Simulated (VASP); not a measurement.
Here is a VASP 6.6.1 calculation.

INCAR

```
PREC = Accurate
ENCUT = 520
EDIFF = 1E-6
ISMEAR = -1
SIGMA = 0.01
LREAL = Auto
LASPH = True
NELM = 120
ALGO = Normal
ISIF = 2
LWAVE = False
LCHARG = False
GGA = PE
NELECT = 128.0
NBANDS = 86
GGA_COMPAT = False
```

The input KPOINTS:

```
Automatic mesh
0
Gamma
  1 1 1
  0.25 0.25 0.25
```

File POSCAR:

```
Mg16HO16
1.0
   -4.2543812300      4.2543812300      4.2543812300
    4.2543812300     -4.2543812300      4.2543812300
    4.2543812300      4.2543812300     -4.2543812300
Mg O H
16 16 1
Direct
    0.0020501219      0.0089843853      0.0090038946
    0.0039666168      0.2561224397      0.7545515614
    0.0169264333      0.4900497598      0.4900729124
    0.0039660292      0.7545307593      0.2561431242
    0.2584199536      0.0089834450      0.7526321284
    0.2536421730      0.2509796237      0.5025827222
    0.2536408802      0.5025629779      0.2509992505
    0.2584208938      0.7526127366      0.0090044822
    0.5004113136      0.0042067222      0.5025813119
    0.5055957338      0.2561608707      0.2561803800
    0.5004123714      0.5025615676      0.0042239985
    0.5055589482      0.7545302892      0.7545501511
    0.7519967833      0.0042068397      0.2509957247
    0.7519974885      0.2509775082      0.0042264666
    0.7394854457      0.4900448237      0.7675138460
    0.7394772189      0.7674999779      0.4900596320
    0.0020664580      0.0045447267      0.5038158040
    0.0045346195      0.2504620396      0.2504813138
    0.0020671631      0.5037960597      0.0045654113
    0.0045014772      0.7550610362      0.7550868919
    0.2523140128      0.0028796197      0.2513914344
    0.2523150705      0.2513731004      0.0029001867
    0.2539812352      0.5037958246      0.7526526954
    0.2539814703      0.7526325985      0.5038156865
    0.5008057306      0.0028792671      0.0028986589
    0.4998957275      0.2504619221      0.7551183889
    0.5131379587      0.5090472346      0.5090654511
    0.4998931419      0.7550978218      0.2504787283
    0.7532308053      0.0045443741      0.7526503449
    0.7584764565      0.2636905203      0.5090613377
    0.7584792771      0.5090462944      0.2637191966
    0.7532310404      0.7526308356      0.0045645886
    0.8710245508      0.6216250630      0.6216223599
```

Potentials or basis: VASP PAW PBE potentials, release 64 (Mg, O, H).

Launch:

```console
$ cat potpaw_PBE.64/Mg/POTCAR potpaw_PBE.64/O/POTCAR potpaw_PBE.64/H/POTCAR > POTCAR
$ mpirun -np 1 vasp_std > vasp.out
```

**Question.** What does it give for the largest force?

**Answer.** 0.125 eV/Å.

Forces in eV/Å, atoms in the order of the input:
```
Mg   0.004  0.002  0.002
Mg  -0.001  0.004 -0.002
Mg  -0.015  0.003  0.003
Mg  -0.001 -0.002  0.004
Mg   0.002  0.002  0.004
Mg   0.000 -0.001 -0.005
Mg   0.000 -0.006 -0.001
Mg   0.002  0.004  0.002
Mg  -0.001  0.001 -0.005
Mg  -0.006 -0.007 -0.007
Mg  -0.001 -0.005  0.001
Mg   0.005 -0.002 -0.002
Mg  -0.006  0.000 -0.001
Mg  -0.006 -0.001  0.000
Mg   0.004  0.004 -0.016
Mg   0.004 -0.016  0.004
O    0.001  0.002 -0.002
O   -0.002  0.002  0.002
O    0.001 -0.003  0.002
O    0.072  0.072  0.072
O   -0.002  0.000  0.002
O   -0.002  0.002  0.000
O    0.002 -0.005  0.001
O    0.002  0.001 -0.005
O    0.002 -0.001 -0.001
O    0.001  0.002 -0.003
O   -0.001  0.008  0.008
O    0.002 -0.003  0.002
O   -0.003  0.001  0.002
O    0.008 -0.002  0.009
O    0.008  0.008 -0.001
O   -0.003  0.002  0.002
H   -0.068 -0.068 -0.068
```

Caveat: the k points lie up to 1.04 Å⁻¹ apart, too coarse for converged energies, forces and pressures; the cell carries a net charge on a neutralising background, which shifts energy and pressure.

The PBE single point behind this (33 atoms in its input) took 2.1 min of wall time on one MPI rank of Intel Xeon 8481C. The host was shared with other jobs.
